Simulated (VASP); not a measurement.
Here is a VASP 6.6.1 calculation.

The input INCAR:

```
  PREC = Accurate
  ENCUT = 500
  EDIFF = 1E-6
  ISMEAR = 0
  SIGMA = 0.2
  LREAL = F
  LASPH = T
  NELM = 120
  ALGO = Normal
  ISIF = 2
  LWAVE = F
  LCHARG = F
  GGA = PE
  NBANDS = 42
  GGA_COMPAT = F
```

The input KPOINTS:

```
Automatic mesh
0
Gamma
  6 6 2
```

The input POSCAR:

```
Ir4Pt3
1.0
    2.7640276423      0.0000000000      0.0000000000
   -1.3820138211      2.3937181550      0.0000000000
    0.0000000000      0.0000000000     15.8708393500
Ir Pt
4 3
Direct
    0.3333333333      0.6666666667      0.3587534856
    0.6666666667      0.3333333333      0.6412465144
    0.6666666667      0.3333333333      0.9328850620
    0.3333333333      0.6666666667      0.0671149380
    0.0000000000      0.0000000000      0.2125298228
    0.0000000000      0.0000000000      0.7874701772
    0.0000000000      0.0000000000      0.5000000000
```

Potentials or basis: VASP PAW PBE potentials, release 64 (Ir, Pt).

Launch:

```console
$ cat potpaw_PBE.64/Ir/POTCAR potpaw_PBE.64/Pt/POTCAR > POTCAR
$ mpirun -np 1 vasp_std > vasp.out
```

Estimate the band gap on the k mesh.

zero (bands 33 and 34 overlap by 2.16 eV).

What does it give for the largest force?

0.018 eV/Å.

Forces on the atoms (eV/Å):
```
Ir   0.000  0.000  0.005
Ir   0.000  0.000 -0.005
Ir   0.000  0.000 -0.018
Ir   0.000  0.000  0.018
Pt   0.000  0.000  0.010
Pt   0.000  0.000 -0.010
Pt   0.000  0.000  0.000
```

Caveat: the k points lie up to 0.44 Å⁻¹ apart, too coarse for converged energies and pressures of a metal; spin-orbit coupling is left out, which moves the levels of the heavy elements.

Timing: the PBE single point behind this (7 atoms in its input) took 98 s of wall time on one MPI rank of Intel Xeon 8481C. The host was shared, so the time is rough.
